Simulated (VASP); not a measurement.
# W9C8 in VASP: notebook

W9C8 is run at these levels: PBEsol; tasks: single point.

Everything below comes from runs of VASP 6.6.1. Logs are shortened: lines on timing, memory, paths and dates and some standing lists are left out, and cuts for length are marked.

## Step 1: The cell of the first run

The cell holds a slab with vacuum, 17 atoms: a = 5.710 Å, b = 5.710 Å, c = 16.205 Å, α = 90.00°, β = 90.00°, γ = 120.00°.

## Step 2: Single point, PBEsol

INCAR

```
SYSTEM = W9C8
ALGO = Normal ; EDIFF = 1E-6
ENCUT = 520 ; GGA = PS
ISIF = 2 ; ISMEAR = -1
KPAR = 2 ; LASPH = .TRUE.
LCHARG = .FALSE. ; LREAL = Auto
LWAVE = .FALSE. ; NBANDS = 93
NELM = 100 ; PREC = Accurate
SIGMA = 0.15
```

KPOINTS

```
k-points
0
G
  5 5 1
  0 0 0
```

POSCAR

```
W9C8
1.0
    5.7102600000      0.0000000000      0.0000000000
   -2.8551300000      4.9452300000      0.0000000000
    0.0000000000      0.0000000000     16.2045300000
W C
9 8
Direct
    0.0000000000      0.0000000000      0.0617110771
   -0.0019226767     -0.0087852334      0.2415281406
    0.0000000000      0.5000000000      0.0617110771
   -0.0028429132      0.4949733379      0.2283923693
    0.5000000000      0.0000000000      0.0617110771
    0.4944508043     -0.0031877183      0.2349649758
    0.5000000000      0.5000000000      0.0617110771
    0.5005122257      0.4932367150      0.2418855098
    1.0615182758      0.4269449550      0.3852193183
    0.3299528633      0.1665859829      0.1462708884
    0.3253825121      0.1632138445      0.3147920365
    0.3345402436      0.6655027168      0.1430513566
    0.3211888231      0.6777882930      0.3145311219
    0.8304586668      0.1614339475      0.1429763159
    0.8115543610      0.1681147287      0.3143517893
    0.8310526226      0.6653243631      0.1448217258
    0.8505388213      0.6371026221      0.3220203857
```

Potentials or basis: VASP PAW PBE potentials, release 64 (W_sv, C).

The run is started by

```bash
> cat potpaw_PBE.64/W_sv/POTCAR potpaw_PBE.64/C/POTCAR > POTCAR
> mpirun -np 2 vasp_std > vasp.out
```

OUTCAR:

```text
SYSTEM = W9C8
   EDIFF = 1E-6
   ENCUT = 520
   GGA = PS
   ISIF = 2
   ISMEAR = -1
   LASPH = .TRUE.
   LREAL = Auto
   NELM = 100
   PREC = Accurate

 ion  position               nearest neighbor table
   1  0.000  0.000  0.062-  14 2.10  10 2.13  16 2.13   7 2.86   3 2.86   3 2.86   7 2.86   5 2.86
                             5 2.86   2 2.91
   2  0.998  0.991  0.242-  11 2.01  15 2.15  17 2.19  16 2.25  10 2.25  14 2.31   6 2.82   4 2.84
                             8 2.84   8 2.87   4 2.89   6 2.89   1 2.91   9 3.29
   3  0.000  0.500  0.062-  12 2.12  14 2.13  16 2.13   4 2.70   5 2.86   1 2.86   1 2.86   5 2.86
                             7 2.86   7 2.86
   4  0.997  0.495  0.228-  17 2.08  13 2.13  15 2.14  16 2.15  14 2.15  12 2.17   9 2.62   3 2.70
                             2 2.84   8 2.84   6 2.85   6 2.86   2 2.89   8 2.89
   5  0.500  0.000  0.062-  14 2.10  12 2.12  10 2.16   6 2.81   7 2.86   3 2.86   7 2.86   3 2.86
                             1 2.86   1 2.86
   6  0.494  0.997  0.235-  15 2.03  13 2.04  11 2.10  10 2.19  12 2.21  14 2.23   5 2.81   8 2.82
                             2 2.82   4 2.85   4 2.86   2 2.89   8 2.90
   7  0.500  0.500  0.062-  12 2.10  16 2.12  10 2.14   5 2.86   1 2.86   5 2.86   1 2.86   3 2.86
                             3 2.86   8 2.92
   8  0.501  0.493  0.242-  11 2.02  13 2.15  17 2.17  10 2.24  16 2.27  12 2.32   6 2.82   4 2.84
                             2 2.84   2 2.87   4 2.89   6 2.90   7 2.92   9 3.30
   9  0.062  0.427  0.385-  15 1.85  13 1.85  17 2.32   4 2.62   2 3.29   8 3.30
  10  0.330  0.167  0.146-   1 2.13   7 2.14   5 2.16   6 2.19   8 2.24   2 2.25
  11  0.325  0.163  0.315-   2 2.01   8 2.02   6 2.10
  12  0.335  0.666  0.143-   7 2.10   5 2.12   3 2.12   4 2.17   6 2.21   8 2.32
  13  0.321  0.678  0.315-   9 1.85   6 2.04   4 2.13   8 2.15
  14  0.830  0.161  0.143-   5 2.10   1 2.10   3 2.13   4 2.15   6 2.23   2 2.31
  15  0.812  0.168  0.314-   9 1.85   6 2.03   4 2.14   2 2.15
  16  0.831  0.665  0.145-   7 2.12   3 2.13   1 2.13   4 2.15   2 2.25   8 2.27
  17  0.851  0.637  0.322-   4 2.08   8 2.17   2 2.19   9 2.32

  LATTYP: Found a hexagonal cell.
 ALAT       =     5.7102600000
 C/A-ratio  =     2.8377919744

  Lattice vectors:

 A1 = (   5.7102600000,   0.0000000000,   0.0000000000)
 A2 = (  -2.8551300000,   4.9452300000,   0.0000000000)
 A3 = (   0.0000000000,   0.0000000000,  16.2045300000)

Analysis of symmetry for initial positions (statically):
=====================================================================
 Subroutine PRICEL returns:
 Original cell was already a primitive cell.

 Routine SETGRP: Setting up the symmetry group for a
 hexagonal supercell.

 Subroutine GETGRP returns: Found  1 space group operations
 (whereof  1 operations were pure point group operations)
 out of a pool of 24 trial point group operations.

The static configuration has the point symmetry C_1 .

Analysis of symmetry for dynamics (positions and initial velocities):
=====================================================================
 Subroutine PRICEL returns:
 Original cell was already a primitive cell.

 Routine SETGRP: Setting up the symmetry group for a
 hexagonal supercell.

 Subroutine GETGRP returns: Found  1 space group operations
 (whereof  1 operations were pure point group operations)
 out of a pool of 24 trial point group operations.

The dynamic configuration has the point symmetry C_1 .

 Subroutine INISYM returns: Found  1 space group operations
 (whereof  1 operations are pure point group operations),
 and found     1 'primitive' translations

----------------------------------------------------------------------------------------

                                     Primitive cell

  volume of cell :     457.5924

  direct lattice vectors                    reciprocal lattice vectors
     5.710260000  0.000000000  0.000000000     0.175123374  0.101107532  0.000000000
    -2.855130000  4.945230000  0.000000000     0.000000000  0.202215064  0.000000000
     0.000000000  0.000000000 16.204530000     0.000000000  0.000000000  0.061711139

  length of vectors
     5.710260000  5.710259808 16.204530000     0.202215057  0.202215064  0.061711139

  position of ions in fractional coordinates (direct lattice)
     0.000000000  0.000000000  0.061711077
     0.998077323  0.991214767  0.241528141
     0.000000000  0.500000000  0.061711077
     0.997157087  0.494973338  0.228392369
     0.500000000  0.000000000  0.061711077
     0.494450804  0.996812282  0.234964976
[... 9 lines left out ...]
     0.831052623  0.665324363  0.144821726
     0.850538821  0.637102622  0.322020386

  ion indices of the primitive-cell ions
   primitive index   ion index
                 1           1
                 2           2
                 3           3
                 4           4
                 5           5
                 6           6
[... 9 lines left out ...]
                16          16
                17          17

----------------------------------------------------------------------------------------

 KPOINTS: k-points

Automatic generation of k-mesh.
 Grid dimensions read from file:
 generate k-points for:    5    5    1

 Generating k-lattice:

  Cartesian coordinates                     Fractional coordinates (reciprocal lattice)
     0.035024675  0.020221506  0.000000000     0.200000000  0.000000000  0.000000000
     0.000000000  0.040443013  0.000000000     0.000000000  0.200000000  0.000000000
     0.000000000  0.000000000  0.061711139     0.000000000  0.000000000  1.000000000

  Length of vectors
     0.040443011  0.040443013  0.061711139

  Shift w.r.t. Gamma in fractional coordinates (k-lattice)
     0.000000000  0.000000000  0.000000000

 Subroutine IBZKPT returns following result:
 ===========================================

 Found     13 irreducible k-points:

 Following reciprocal coordinates:
            Coordinates               Weight
  0.000000  0.000000  0.000000      1.000000
  0.200000 -0.000000  0.000000      2.000000
  0.000000  0.200000  0.000000      2.000000
 -0.200000  0.200000  0.000000      2.000000
  0.400000 -0.000000  0.000000      2.000000
  0.000000  0.400000  0.000000      2.000000
 -0.400000  0.400000  0.000000      2.000000
  0.200000  0.200000  0.000000      2.000000
 -0.200000  0.400000  0.000000      2.000000
 -0.400000  0.200000  0.000000      2.000000
  0.400000  0.200000  0.000000      2.000000
 -0.200000 -0.400000  0.000000      2.000000
  0.400000  0.400000  0.000000      2.000000
   k-points           NKPTS =     13   k-points in BZ     NKDIM =     13   number of bands    NBANDS=     93
   number of dos      NEDOS =    301   number of ions     NIONS =     17
   total plane-waves  NPLWV = 222264
   dimension x,y,z NGX =    42 NGY =   42 NGZ =  126
   dimension x,y,z NGXF=    84 NGYF=   84 NGZF=  252
   ions per type =               9   8
   NGX,Y,Z   is equivalent  to a cutoff of  12.23, 12.23, 12.93 a.u.
   NGXF,Y,Z  is equivalent  to a cutoff of  24.46, 24.46, 25.85 a.u.
 SYSTEM =  W9C8
   PREC   = accura    normal or accurate (medium, high low for compatibility)
   ISTART =      0    job   : 0-new  1-cont  2-samecut
   ICHARG =      2    charge: 1-file 2-atom 10-const
   ISPIN  =      1    spin polarized calculation?
   LNONCOLLINEAR =      F non collinear calculations
   LSORBIT =      F    spin-orbit coupling
   LASPH  =      T    aspherical Exc in radial PAW
   ENCUT  =  520.0 eV  38.22 Ry    6.18 a.u.  10.62 10.62 30.13*2*pi/ulx,y,z
   NELM   =    100;   NELMIN=  2; NELMDL= -5     # of ELM steps
   EDIFF  = 0.1E-05   stopping-criterion for ELM
   LREAL  =      T    real-space projection
   EDIFFG = 0.1E-04   stopping-criterion for IOM
   NSW    =      0    number of steps for IOM
   IBRION =     -1    ionic relax: 0-MD 1-quasi-New 2-CG
   NFREE  =      0    steps in history (QN), initial steepest desc. (CG)
   ISIF   =      2    stress and relaxation
   ISYM   =      2    0-nonsym 1-usesym 2-fastsym
   POTIM  = 0.5000    time-step for ionic-motion
   TEBEG  =    0.0;   TEEND  =   0.0 temperature during run
   PSTRESS=    0.0 pullay stress
   NELECT =     158.0000    total number of electrons
   NUPDOWN=      -1.0000    fix difference up-down
   EMIN   =  10.00;   EMAX   =-10.00  energy-range for DOS
   EFERMI =   0.00;   METHOD = LEGACY
   ISMEAR =    -1;   SIGMA  =   0.15  broadening in eV -4-tet -1-fermi 0-gaus
   EFERMI_NEDOS =   21; number of points for ismear=-14 and -15
   IALGO  =     38    algorithm
   IMIX   =      4    mixing-type and parameters
     AMIX     =   0.40;   BMIX     =  1.00
     AMIX_MAG =   1.60;   BMIX_MAG =  1.00
  volume/ion in A,a.u.               =      26.92       181.65
  Fermi-wavevector in a.u.,A,eV,Ry     =   1.148509  2.170367 17.947064  1.319072
  Thomas-Fermi vector in A             =   2.285183
   LORBIT       =      0    0 simple, 1 ext, 2 COOP (PROOUT), +10 PAW based schemes
   GGA     = PS    functional components
   LHFCALC =     F    Hartree Fock is set to
   AEXX    =    0.0000 exact exchange contribution
   IVDW    =     0    specifies the selected vdW correction
   LEPSILON=     F    determine dielectric tensor
   LRPA    =     F    only Hartree local field effects (RPA)
 non-spin polarized calculation
  energy-cutoff  :      520.00
  volume of cell :      457.59
 maximum number of plane-waves:     12349
   NGX = 21   NGY = 21   NGZ = 61

 number of electron     157.9999996 magnetization

 Free energy of the ion-electron system (eV)
  ---------------------------------------------------
  ext. energy  EPLUGINS =         0.00000000
  ---------------------------------------------------
  free energy    TOTEN  =      -186.37843019 eV

  energy without entropy =     -185.84601801  energy(sigma->0) =     -186.11222410

 E-fermi :   1.9840     XC(G=0):  -6.8303

 val. band max:        1.9796711236   @ k =   0.0000   0.2000   0.0000
 cond. band min:       2.0004560267   @ k =   0.4000   0.4000   0.0000
 fundamental gap:      0.0207849031
 Fermi energy:         1.9839849456

 k-point     1 :       0.0000    0.0000    0.0000
  band No.  band energies     occupation
      1     -72.6306      2.00000
      2     -72.0393      2.00000
      3     -71.9933      2.00000
      4     -71.9545      2.00000
      5     -71.9041      2.00000
      6     -71.9024      2.00000
[... 83 lines left out ...]
     90       4.3715      0.00000
     91       4.5150      0.00000

 k-point     2 :       0.2000   -0.0000    0.0000
  band No.  band energies     occupation
      1     -72.6306      2.00000
      2     -72.0343      2.00000
      3     -71.9969      2.00000
      4     -71.9489      2.00000
      5     -71.9077      2.00000
      6     -71.9027      2.00000
[... 1023 lines left out ...]
     90       4.1455      0.00000
     91       4.1720      0.00000

 k-point    13 :       0.4000    0.4000    0.0000
  band No.  band energies     occupation
      1     -72.6306      2.00000
      2     -72.0276      2.00000
      3     -71.9978      2.00000
      4     -71.9363      2.00000
      5     -71.9103      2.00000
      6     -71.9074      2.00000
[... 83 lines left out ...]
     90       4.1397      0.00000
     91       4.1695      0.00000
 [bands above 91 left out]

------------------------ aborting loop because EDIFF is reached ----------------------------------------

  FORCE on cell =-STRESS in cart. coord.  units (eV):
  Direction    XX          YY          ZZ          XY          YZ          ZX
  --------------------------------------------------------------------------------------
  -------------------------------------------------------------------------------------
  Total        4.4432864      7.0969366      1.1993689      3.0282959      1.1593758      1.0922501
  in kB       15.5573661     24.8486437      4.1993740     10.6030320      4.0593452      3.8243169
  external PRESSURE =      14.8684613 kB  Pullay stress =       0.0000000 kB

 VOLUME and BASIS-vectors are now :
 -----------------------------------------------------------------------------
  energy-cutoff  :      520.00
  volume of cell :      457.59
      direct lattice vectors                 reciprocal lattice vectors
     5.710260000  0.000000000  0.000000000     0.175123374  0.101107532  0.000000000
    -2.855130000  4.945230000  0.000000000     0.000000000  0.202215064  0.000000000
     0.000000000  0.000000000 16.204530000     0.000000000  0.000000000  0.061711139

 POSITION                                       TOTAL-FORCE (eV/Angst)
 -----------------------------------------------------------------------------------
      0.00000      0.00000      1.00000        -0.011141     -0.132105      0.541017
      2.86923      4.90179      3.91385         0.009575      0.013567     -0.010013
     -1.42756      2.47261      1.00000        -0.096549     -0.055733     -1.189849
      4.28081      2.44776      3.70099         0.021026      0.025510     -0.041742
      2.85513      0.00000      1.00000        -0.190544     -0.039270     -0.173926
     -0.02259      4.92947      3.80750         0.038861      0.021581     -0.005165
[... 9 lines left out ...]
      2.84594      3.29018      2.34677         0.004833      0.015602     -0.007569
      3.03779      3.15062      5.21819         0.017321      0.050503      0.061366
 -----------------------------------------------------------------------------------
    total drift:                               -0.014010     -0.013919     -0.008810

  FREE ENERGIE OF THE ION-ELECTRON SYSTEM (eV)
  ---------------------------------------------------
  free  energy   TOTEN  =      -186.3784301946 eV

  energy  without entropy=     -185.8460180117  energy(sigma->0) =     -186.11222410
```

Wall time 6.3 min (2 MPI ranks of AMD EPYC 9R45 (Zen 5), shared host); peak memory 0.68 GiB.

Results:

```
Free energy            : -186.3784 eV
Largest force          : 1.195 eV/Å
Band gap on the k mesh : zero (bands 79 and 80 overlap by 0.40 eV)
```

Forces in eV/Å, atoms in the order of the input:
```
W   -0.011 -0.132  0.541
W    0.010  0.014 -0.010
W   -0.097 -0.056 -1.190
W    0.021  0.026 -0.042
W   -0.191 -0.039 -0.174
W    0.039  0.022 -0.005
W   -0.014 -0.106  0.567
W    0.029  0.048 -0.020
W    0.033  0.036  0.185
C    0.009  0.015 -0.003
C    0.049  0.023  0.086
C    0.018  0.016  0.000
C    0.076  0.103  0.011
C    0.013  0.001  0.000
C   -0.006 -0.036  0.000
C    0.005  0.016 -0.008
C    0.017  0.051  0.061
```

Caveat: there is no dipole correction, which matters where the two faces differ; the PAW data sets were made with another functional, which shifts forces and pressure a little; spin-orbit coupling is left out, which moves the levels of the heavy elements.

## Step 3: Single point, PBEsol

INCAR

```
SYSTEM = W9C8
PREC = Accurate
ENCUT = 520
EDIFF = 1E-6
ISMEAR = -1
SIGMA = 0.15
LREAL = Auto
LASPH = .TRUE.
NELM = 80
ALGO = Normal
ISIF = 2
LWAVE = .FALSE.
LCHARG = .FALSE.
GGA = PS
NBANDS = 93
KPAR = 2
```

KPOINTS

```
Automatic mesh
0
G
  5 5 1
  0 0 0
```

POSCAR

```
W9C8
1.0
    5.7102600000      0.0000000000      0.0000000000
   -2.8551300000      4.9452300000      0.0000000000
    0.0000000000      0.0000000000     16.2045300000
W C
9 8
Direct
    0.0000000000      0.0000000000      0.0617110771
   -0.0085312424     -0.0089188976      0.2399306860
    0.0000000000      0.5000000000      0.0617110771
   -0.0081781266      0.5002555998      0.2303815661
    0.5000000000      0.0000000000      0.0617110771
    0.4905716419      0.0007140214      0.2363444049
    0.5000000000      0.5000000000      0.0617110771
    0.5003570288      0.4998345881      0.2402491155
    1.1139288840      0.3746272671      0.3792703645
    0.3294237130      0.1670733212      0.1458984000
    0.3128310589      0.1757099265      0.3215071341
    0.3341599074      0.6668992140      0.1436894498
    0.3209740948      0.6813197768      0.3155053556
    0.8291682272      0.1619548535      0.1436485970
    0.8079534601      0.1683315033      0.3153750834
    0.8304209926      0.6660151297      0.1440118288
    0.8376111697      0.6508556730      0.3158661806
```

Potentials or basis: VASP PAW PBE potentials, release 64 (W_sv, C).

The run is started by

```bash
> cat potpaw_PBE.64/W_sv/POTCAR potpaw_PBE.64/C/POTCAR > POTCAR
> mpirun -np 2 vasp_std > vasp.out
```

Run time: 6.5 min. Hardware: 2 MPI ranks of AMD EPYC 9R45 (Zen 5), shared host; peak memory 0.68 GiB.

It converged, with:

* Free energy: -187.9337 eV
* Largest force: 4.119 eV/Å
* Band gap on the k mesh: zero (bands 79 and 80 overlap by 0.51 eV)

Forces on the atoms (eV/Å):
```
W   -0.102  0.026  0.382
W   -0.268  0.024 -0.209
W   -0.026 -0.105 -0.804
W   -0.320  0.224  0.241
W   -0.262  0.003  0.154
W   -0.244  0.179  0.159
W   -0.202 -0.118  0.408
W   -0.136  0.283 -0.227
W    3.548 -1.992 -0.642
C   -0.029  0.032 -0.048
C   -0.769  0.504  0.908
C   -0.034  0.064  0.075
C   -0.046  0.222  0.158
C   -0.054  0.024  0.081
C   -0.173  0.011  0.166
C   -0.039  0.042 -0.109
C   -0.843  0.575 -0.694
```

Levels at points of the mesh, in eV from the Fermi level:
```
           k point  band 75  band 76  band 77  band 78  band 79  band 80  band 81  band 82  band 83  band 84
(0.00, 0.00, 0.00)    -0.95     0.01     0.13     0.28     0.37     0.51     0.52     0.80     1.27     1.42
```

Caveat: there is no dipole correction, which matters where the two faces differ; the PAW data sets were made with another functional, which shifts forces and pressure a little; spin-orbit coupling is left out, which moves the levels of the heavy elements.

The gap in the log of VASP goes by the Fermi energy; the results here count the filled bands.